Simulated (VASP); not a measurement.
# TiCo (Pm-3m) in VASP: notebook

Runs on TiCo. Level: r2SCAN. Tasks: single point.

Everything below comes from runs of VASP 6.6.1. Logs are shortened: lines on timing, memory, paths and dates and some standing lists are left out, and cuts for length are marked.

## Step 1: The cell of the first run

The structure is cubic, space group Pm-3m (No. 221). The conventional cell has a = 2.987 Å, b = 2.987 Å, c = 2.987 Å, α = 90.00°, β = 90.00°, γ = 90.00°. Within 3.4 Å of Ti (site symmetry m-3m) lie 8 Co at 2.59 Å and 6 Ti at 2.99 Å. Within 3.4 Å of Co (site symmetry m-3m) lie 8 Ti at 2.59 Å and 6 Co at 2.99 Å.

## Step 2: Single point, r2SCAN

Input file POSCAR:

```
TiCo
1.0
    2.9874422231      0.0000000000      0.0000000000
    0.0000000000      2.9874422231      0.0000000000
    0.0000000000      0.0000000000      2.9874422231
Ti Co
1 1
Direct
    0.0000000000      0.0000000000      0.0000000000
    0.5000000000      0.5000000000      0.5000000000
```

Input file INCAR.step1:

```
  PREC = Accurate
  ENCUT = 520
  ISMEAR = 0
  SIGMA = 0.05
  LREAL = False
  LASPH = True
  NELM = 60
  NBANDS = 18
  GGA = PE
  ALGO = Normal
  EDIFF = 1E-4
  LWAVE = True
  LCHARG = False
```

Input file INCAR.step2:

```
  PREC = Accurate
  ENCUT = 520
  EDIFF = 1E-6
  ISMEAR = 0
  SIGMA = 0.05
  LREAL = False
  LASPH = True
  NELM = 60
  ALGO = Normal
  ISIF = 2
  LWAVE = False
  LCHARG = False
  METAGGA = R2SCAN
  LMIXTAU = True
  NBANDS = 18
  ISTART = 1
```

Input file KPOINTS:

```
regular mesh
0
Gamma
  16 16 16
```

Potentials or basis: VASP PAW PBE potentials, release 64 (Ti_sv, Co).

The run is started by

```console
$ cat potpaw_PBE.64/Ti_sv/POTCAR potpaw_PBE.64/Co/POTCAR > POTCAR
$ cp INCAR.step1 INCAR
$ mpirun -np 1 vasp_std > vasp.out
$ cp INCAR.step2 INCAR
$ mpirun -np 1 vasp_std > vasp.out
```

OUTCAR:

```text
PREC = Accurate
   ENCUT = 520
   EDIFF = 1E-6
   ISMEAR = 0
   LREAL = False
   LASPH = True
   NELM = 60
   ISIF = 2
   METAGGA = R2SCAN
   ISTART = 1

 ion  position               nearest neighbor table
   1  0.000  0.000  0.000-   2 2.59   2 2.59   2 2.59   2 2.59   2 2.59   2 2.59   2 2.59   2 2.59

   2  0.500  0.500  0.500-   1 2.59   1 2.59   1 2.59   1 2.59   1 2.59   1 2.59   1 2.59   1 2.59

  LATTYP: Found a simple cubic cell.
 ALAT       =     2.9874422231

  Lattice vectors:

 A1 = (   2.9874422231,   0.0000000000,   0.0000000000)
 A2 = (   0.0000000000,   2.9874422231,   0.0000000000)
 A3 = (   0.0000000000,   0.0000000000,   2.9874422231)

Analysis of symmetry for initial positions (statically):
=====================================================================
 Subroutine PRICEL returns:
 Original cell was already a primitive cell.

 Routine SETGRP: Setting up the symmetry group for a
 simple cubic supercell.

 Subroutine GETGRP returns: Found 48 space group operations
 (whereof 48 operations were pure point group operations)
 out of a pool of 48 trial point group operations.

The static configuration has the point symmetry O_h .

Analysis of symmetry for dynamics (positions and initial velocities):
=====================================================================
 Subroutine PRICEL returns:
 Original cell was already a primitive cell.

 Routine SETGRP: Setting up the symmetry group for a
 simple cubic supercell.

 Subroutine GETGRP returns: Found 48 space group operations
 (whereof 48 operations were pure point group operations)
 out of a pool of 48 trial point group operations.

The dynamic configuration has the point symmetry O_h .

 Subroutine INISYM returns: Found 48 space group operations
 (whereof 48 operations are pure point group operations),
 and found     1 'primitive' translations

----------------------------------------------------------------------------------------

                                     Primitive cell

  volume of cell :      26.6624

  direct lattice vectors                    reciprocal lattice vectors
     2.987442223  0.000000000  0.000000000     0.334734507  0.000000000  0.000000000
     0.000000000  2.987442223  0.000000000     0.000000000  0.334734507  0.000000000
     0.000000000  0.000000000  2.987442223     0.000000000  0.000000000  0.334734507

  length of vectors
     2.987442223  2.987442223  2.987442223     0.334734507  0.334734507  0.334734507

  position of ions in fractional coordinates (direct lattice)
     0.000000000  0.000000000  0.000000000
     0.500000000  0.500000000  0.500000000

  ion indices of the primitive-cell ions
   primitive index   ion index
                 1           1
                 2           2

----------------------------------------------------------------------------------------

 KPOINTS: regular mesh

Automatic generation of k-mesh.
 Grid dimensions read from file:
 generate k-points for:   16   16   16

 Generating k-lattice:

  Cartesian coordinates                     Fractional coordinates (reciprocal lattice)
     0.020920907  0.000000000  0.000000000     0.062500000  0.000000000  0.000000000
     0.000000000  0.020920907  0.000000000     0.000000000  0.062500000  0.000000000
     0.000000000  0.000000000  0.020920907     0.000000000  0.000000000  0.062500000

  Length of vectors
     0.020920907  0.020920907  0.020920907

  Shift w.r.t. Gamma in fractional coordinates (k-lattice)
     0.000000000  0.000000000  0.000000000

 Subroutine IBZKPT returns following result:
 ===========================================

 Found    165 irreducible k-points:

 Following reciprocal coordinates:
            Coordinates               Weight
  0.000000  0.000000  0.000000      1.000000
  0.062500  0.000000  0.000000      6.000000
  0.125000  0.000000  0.000000      6.000000
  0.187500  0.000000  0.000000      6.000000
  0.250000  0.000000  0.000000      6.000000
  0.312500  0.000000  0.000000      6.000000
[... 16 lines left out ...]
  0.437500  0.125000  0.000000     24.000000
  0.500000  0.125000  0.000000     12.000000
 [... further k-points ...]
   k-points           NKPTS =    165   k-points in BZ     NKDIM =    165   number of bands    NBANDS=     18
   number of dos      NEDOS =    301   number of ions     NIONS =      2
   total plane-waves  NPLWV =  13824
   dimension x,y,z NGX =    24 NGY =   24 NGZ =   24
   dimension x,y,z NGXF=    48 NGYF=   48 NGZF=   48
   ions per type =               1   1
   NGX,Y,Z   is equivalent  to a cutoff of  13.36, 13.36, 13.36 a.u.
   NGXF,Y,Z  is equivalent  to a cutoff of  26.71, 26.71, 26.71 a.u.
 SYSTEM =  unknown system
   PREC   = accura    normal or accurate (medium, high low for compatibility)
   ISTART =      1    job   : 0-new  1-cont  2-samecut
   ICHARG =      0    charge: 1-file 2-atom 10-const
   ISPIN  =      1    spin polarized calculation?
   LNONCOLLINEAR =      F non collinear calculations
   LSORBIT =      F    spin-orbit coupling
   LASPH  =      T    aspherical Exc in radial PAW
   ENCUT  =  520.0 eV  38.22 Ry    6.18 a.u.   5.55  5.55  5.55*2*pi/ulx,y,z
   NELM   =     60;   NELMIN=  2; NELMDL=  0     # of ELM steps
   EDIFF  = 0.1E-05   stopping-criterion for ELM
   LREAL  =      F    real-space projection
   EDIFFG = 0.1E-04   stopping-criterion for IOM
   NSW    =      0    number of steps for IOM
   IBRION =     -1    ionic relax: 0-MD 1-quasi-New 2-CG
   NFREE  =      0    steps in history (QN), initial steepest desc. (CG)
   ISIF   =      2    stress and relaxation
   ISYM   =      2    0-nonsym 1-usesym 2-fastsym
   POTIM  = 0.5000    time-step for ionic-motion
   TEBEG  =    0.0;   TEEND  =   0.0 temperature during run
   PSTRESS=    0.0 pullay stress
   NELECT =      21.0000    total number of electrons
   NUPDOWN=      -1.0000    fix difference up-down
   EMIN   =  10.00;   EMAX   =-10.00  energy-range for DOS
   EFERMI =   0.00;   METHOD = LEGACY
   ISMEAR =     0;   SIGMA  =   0.05  broadening in eV -4-tet -1-fermi 0-gaus
   EFERMI_NEDOS =   21; number of points for ismear=-14 and -15
   IALGO  =     38    algorithm
   IMIX   =      4    mixing-type and parameters
     AMIX     =   0.40;   BMIX     =  1.00
     AMIX_MAG =   1.60;   BMIX_MAG =  1.00
  volume/ion in A,a.u.               =      13.33        89.96
  Fermi-wavevector in a.u.,A,eV,Ry     =   1.511872  2.857024 31.099619  2.285758
  Thomas-Fermi vector in A             =   2.621872
   LORBIT       =      0    0 simple, 1 ext, 2 COOP (PROOUT), +10 PAW based schemes
   METAGGA = R2SCAN    functional components
   LHFCALC =     F    Hartree Fock is set to
   AEXX    =    0.0000 exact exchange contribution
   IVDW    =     0    specifies the selected vdW correction
   LEPSILON=     F    determine dielectric tensor
   LRPA    =     F    only Hartree local field effects (RPA)
 non-spin polarized calculation
 Gauss-broadening in eV      SIGMA  =   0.05
  energy-cutoff  :      520.00
  volume of cell :       26.66
 maximum number of plane-waves:       739
 NGX is ok and might be reduce to    24
   NGX = 11   NGY = 11   NGZ = 11

 number of electron      20.9999983 magnetization

 Free energy of the ion-electron system (eV)
  ---------------------------------------------------
  ext. energy  EPLUGINS =         0.00000000
  ---------------------------------------------------
  free energy    TOTEN  =       -26.69729963 eV

  energy without entropy =      -26.69258911  energy(sigma->0) =      -26.69494437

 E-fermi :   9.9050     XC(G=0): -13.6300

 val. band max:        9.9029231801   @ k =   0.3125   0.0625   0.0000
 cond. band min:       9.9059911476   @ k =   0.3750   0.1250   0.0625
 fundamental gap:      0.0030679674
 Fermi energy:         9.9049715980

 k-point     1 :       0.0000    0.0000    0.0000
  band No.  band energies     occupation
      1     -49.7668      2.00000
      2     -24.8093      2.00000
      3     -24.8093      2.00000
      4     -24.8093      2.00000
      5       1.7501      2.00000
      6       6.0063      2.00000
[... 10 lines left out ...]
     17      19.1903      0.00000
     18      19.1903      0.00000

 k-point     2 :       0.0625    0.0000    0.0000
  band No.  band energies     occupation
      1     -49.7655      2.00000
      2     -24.8212      2.00000
      3     -24.8084      2.00000
      4     -24.8084      2.00000
      5       1.8306      2.00000
      6       6.0416      2.00000
[... 10 lines left out ...]
     17      19.3818      0.00000
     18      19.3818      0.00000

 k-point     3 :       0.1250    0.0000    0.0000
  band No.  band energies     occupation
      1     -49.7619      2.00000
      2     -24.8552      2.00000
      3     -24.8059      2.00000
      4     -24.8059      2.00000
      5       2.0693      2.00000
      6       6.1397      2.00000
[... 10 lines left out ...]
     17      19.9163      0.00000
     18      19.9163      0.00000

 k-point     4 :       0.1875    0.0000    0.0000
  band No.  band energies     occupation
      1     -49.7566      2.00000
      2     -24.9057      2.00000
      3     -24.8021      2.00000
      4     -24.8021      2.00000
      5       2.4561      2.00000
      6       6.2773      2.00000
[... 375 lines left out ...]
      4     -24.7854      2.00000
      5       4.4956      2.00000
      6       6.5261      2.00000
[... 10 lines left out ...]
     17      21.6931      0.00000
     18      24.2570      0.00000

 k-point    23 :       0.4375    0.1250    0.0000
  band No.  band energies     occupation
      1     -49.7307      2.00000
      2     -25.0990      2.00000
      3     -24.8291      2.00000
      4     -24.7828      2.00000
      5       5.1433      2.00000
      6       6.2852      2.00000
[... 10 lines left out ...]
     17      22.4284      0.00000
     18      24.6833      0.00000

 k-point    24 :       0.5000    0.1250    0.0000
  band No.  band energies     occupation
      1     -49.7294      2.00000
      2     -25.1103      2.00000
      3     -24.8281      2.00000
      4     -24.7819      2.00000
      5       5.5713      2.00000
      6       6.0022      2.00000
[... 10 lines left out ...]
     17      22.7867      0.00000
     18      24.4669      0.00000

 [... further k-points ...]

------------------------ aborting loop because EDIFF is reached ----------------------------------------

  FORCE on cell =-STRESS in cart. coord.  units (eV):
  Direction    XX          YY          ZZ          XY          YZ          ZX
  --------------------------------------------------------------------------------------
  -------------------------------------------------------------------------------------
  Total       -1.0375774     -1.0375774     -1.0375774     -0.0000000     -0.0000000      0.0000000
  in kB      -62.3494361    -62.3494361    -62.3494361     -0.0000000     -0.0000000      0.0000000
  external PRESSURE =     -62.3494361 kB  Pullay stress =       0.0000000 kB

 VOLUME and BASIS-vectors are now :
 -----------------------------------------------------------------------------
  energy-cutoff  :      520.00
  volume of cell :       26.66
      direct lattice vectors                 reciprocal lattice vectors
     2.987442223  0.000000000  0.000000000     0.334734507  0.000000000  0.000000000
     0.000000000  2.987442223  0.000000000     0.000000000  0.334734507  0.000000000
     0.000000000  0.000000000  2.987442223     0.000000000  0.000000000  0.334734507

 POSITION                                       TOTAL-FORCE (eV/Angst)
 -----------------------------------------------------------------------------------
      0.00000      0.00000      0.00000         0.000000      0.000000      0.000000
      1.49372      1.49372      1.49372         0.000000      0.000000      0.000000
 -----------------------------------------------------------------------------------
    total drift:                                0.000000      0.000000     -0.000000

  FREE ENERGIE OF THE ION-ELECTRON SYSTEM (eV)
  ---------------------------------------------------
  free  energy   TOTEN  =       -26.6972996319 eV

  energy  without entropy=      -26.6925891095  energy(sigma->0) =      -26.69494437
```

Wall time 3 min (1 thread of Intel Xeon 8259CL, shared host); peak memory 0.21 GiB.

What came out:

| Quantity | Value |
| --- | --- |
| Free energy | -26.6973 eV |
| Pressure | -6.2 GPa |
| Band gap on the k mesh | zero (an odd number of electrons rules out a gap without spin polarisation) |

Caveat: the cell stands under tension; the PAW data sets were made with another functional, which shifts forces and pressure a little; the run has no spin polarisation.

## Step 3: Single point, r2SCAN, collinear spin, ferromagnetic start (13.06 Å³/atom)

This run uses another cell than the first one, of 13.06 Å³/atom.

Input file POSCAR:

```
TiCo
1.0
    2.9673916712      0.0000000000      0.0000000000
    0.0000000000      2.9673916712      0.0000000000
    0.0000000000      0.0000000000      2.9673916712
Ti Co
1 1
Direct
    0.0000000000      0.0000000000      0.0000000000
    0.5000000000      0.5000000000      0.5000000000
```

Input file INCAR.step1:

```
SYSTEM = TiCo
PREC = Accurate
ENCUT = 520
ISMEAR = 0
SIGMA = 0.05
LREAL = .False.
LASPH = .True.
NELM = 150
ISPIN = 2
MAGMOM = 0 1.54
LMAXMIX = 4
NBANDS = 22
GGA = PE
ALGO = Normal
EDIFF = 1E-4
LWAVE = .True.
LCHARG = .False.
```

Input file INCAR.step2:

```
SYSTEM = TiCo
PREC = Accurate
ENCUT = 520
EDIFF = 1E-6
ISMEAR = 0
SIGMA = 0.05
LREAL = .False.
LASPH = .True.
NELM = 150
ALGO = Normal
ISIF = 2
LWAVE = .False.
LCHARG = .False.
ISPIN = 2
MAGMOM = 0 1.54
LORBIT = 11
LMAXMIX = 4
METAGGA = R2SCAN
LMIXTAU = .True.
NBANDS = 22
ISTART = 1
```

Input file KPOINTS:

```
Automatic mesh
0
Gamma
  16 16 16
  0 0 0
```

Potentials or basis: VASP PAW PBE potentials, release 64 (Ti_sv, Co).

The run is started by

```console
$ cat potpaw_PBE.64/Ti_sv/POTCAR potpaw_PBE.64/Co/POTCAR > POTCAR
$ cp INCAR.step1 INCAR
$ mpirun -np 1 vasp_std > vasp.out
$ cp INCAR.step2 INCAR
$ mpirun -np 1 vasp_std > vasp.out
```

Run time: 7 min. Hardware: 1 thread of Intel Xeon 8259CL, shared host; peak memory 0.28 GiB.

It converged, with:

```
Free energy                                           : -27.0171 eV
Pressure                                              : 3.6 GPa
Net moment                                            : 0.89 μB per cell
Site moments                                          : Ti -0.25; Co +1.33 μB
Valence electrons inside the program's atomic spheres : Ti 10.27; Co 8.36
```

Levels at points of the mesh, in eV from the Fermi level:
Spin up:
```csv
k point,band 8,band 9,band 10,band 11,band 12,band 13,band 14,band 15
"(0.00, 0.00, 0.00)",-2.40,-2.40,-2.40,0.52,0.52,2.92,2.92,2.92
"(0.50, 0.00, 0.00)",-2.55,-2.55,-2.09,-1.20,-0.40,0.82,0.82,2.53
"(0.50, 0.50, 0.00)",-3.23,-2.37,-1.28,0.64,0.64,1.28,2.59,2.59
"(0.50, 0.50, 0.50)",-2.35,-2.35,-2.18,-2.18,-2.18,3.71,3.71,7.20
```
Spin down:
| k point | band 6 | band 7 | band 8 | band 9 | band 10 | band 11 | band 12 | band 13 | band 14 | band 15 |
| --- | --- | --- | --- | --- | --- | --- | --- | --- | --- | --- |
| (0.00, 0.00, 0.00) | -3.58 | -3.58 | -1.52 | -1.52 | -1.52 | 1.54 | 1.54 | 2.92 | 2.92 | 2.92 |
| (0.50, 0.00, 0.00) | -4.33 | -1.63 | -1.63 | -1.34 | -1.08 | -0.96 | 0.68 | 0.68 | 1.40 | 2.40 |
| (0.50, 0.50, 0.00) | -4.10 | -2.56 | -2.56 | 0.25 | 0.25 | 0.92 | 1.03 | 1.27 | 2.75 | 2.75 |
| (0.50, 0.50, 0.50) | -2.65 | -2.65 | -2.42 | -2.42 | -2.42 | 0.95 | 0.96 | 3.32 | 3.32 | 7.88 |

Caveat: the cell stands under pressure; the PAW data sets were made with another functional, which shifts forces and pressure a little.

## Step 4: Single point, r2SCAN, collinear spin, ferromagnetic start (13.33 Å³/atom)

Input file POSCAR:

```
TiCo
1.0
    2.9874422231      0.0000000000      0.0000000000
    0.0000000000      2.9874422231      0.0000000000
    0.0000000000      0.0000000000      2.9874422231
Ti Co
1 1
Direct
    0.0000000000      0.0000000000      0.0000000000
    0.5000000000      0.5000000000      0.5000000000
```

INCAR.step1 is that of step 3.

INCAR.step2, as its differences from that of step 3:

```diff
@@ -3,3 +3,3 @@
 ENCUT = 520
-EDIFF = 1E-6
+EDIFF = 1E-7
 ISMEAR = 0
```

KPOINTS is that of step 3.

The run is started by

```console
$ cat potpaw_PBE.64/Ti_sv/POTCAR potpaw_PBE.64/Co/POTCAR > POTCAR
$ cp INCAR.step1 INCAR
$ mpirun -np 1 vasp_std > vasp.out
$ cp INCAR.step2 INCAR
$ mpirun -np 1 vasp_std > vasp.out
```

Run time: 7.5 min. Hardware: 1 thread of Intel Xeon 8259CL, shared host; peak memory 0.28 GiB.

The run converged. Its results:

* Free energy: -27.0237 eV
* Pressure: 0.2 GPa
* Net moment: 0.88 μB per cell
* Site moments: Ti -0.28; Co +1.37 μB
* Valence electrons inside the program's atomic spheres: Ti 10.24; Co 8.32

Levels at points of the mesh, in eV from the Fermi level:
Spin up:
```tsv
k point	band 9	band 10	band 11	band 12	band 13	band 14
(0.00, 0.00, 0.00)	-2.39	-2.39	0.52	0.52	2.85	2.85
(0.50, 0.00, 0.00)	-2.55	-2.09	-1.26	-0.34	0.82	0.82
(0.50, 0.50, 0.00)	-2.41	-1.31	0.61	0.61	1.27	2.53
(0.50, 0.50, 0.50)	-2.38	-2.11	-2.11	-2.11	3.65	3.65
```
Spin down:
```
           k point  band 8  band 9  band 10  band 11  band 12  band 13
(0.00, 0.00, 0.00)   -1.48   -1.48    -1.48     1.53     1.53     2.84
(0.50, 0.00, 0.00)   -1.59   -1.23    -1.05    -0.94     0.66     0.66
(0.50, 0.50, 0.00)   -2.49    0.20     0.20     0.96     1.05     1.23
(0.50, 0.50, 0.50)   -2.37   -2.37    -2.37     1.00     1.00     3.21
```

Caveat: the PAW data sets were made with another functional, which shifts forces and pressure a little.

## Step 5: Summary

| spin | cell | gap on the mesh (eV) | pressure (GPa) | moment (μB) |
| --- | --- | --- | --- | --- |
| off | a = 2.987 Å, 2 atoms | none | -6.2 | - |
| collinear, ferromagnetic start | a = 2.967 Å, 2 atoms | none | 3.6 | 0.89 |
| collinear, ferromagnetic start | a = 2.987 Å, 2 atoms | none | 0.2 | 0.88 |

Alike in all rows: task single point; level r2SCAN; potentials or basis VASP PAW PBE potentials, release 64 (Ti_sv, Co); k mesh 16 × 16 × 16; cutoff (eV) 520; smearing gaussian 0.05 eV.

Caveats: the PAW data sets were made with another functional, which shifts forces and pressure a little; the cell stands under tension (at least some runs); the cell stands under pressure (at least some runs).

Absolute energies hang on the potentials; compare differences alone.
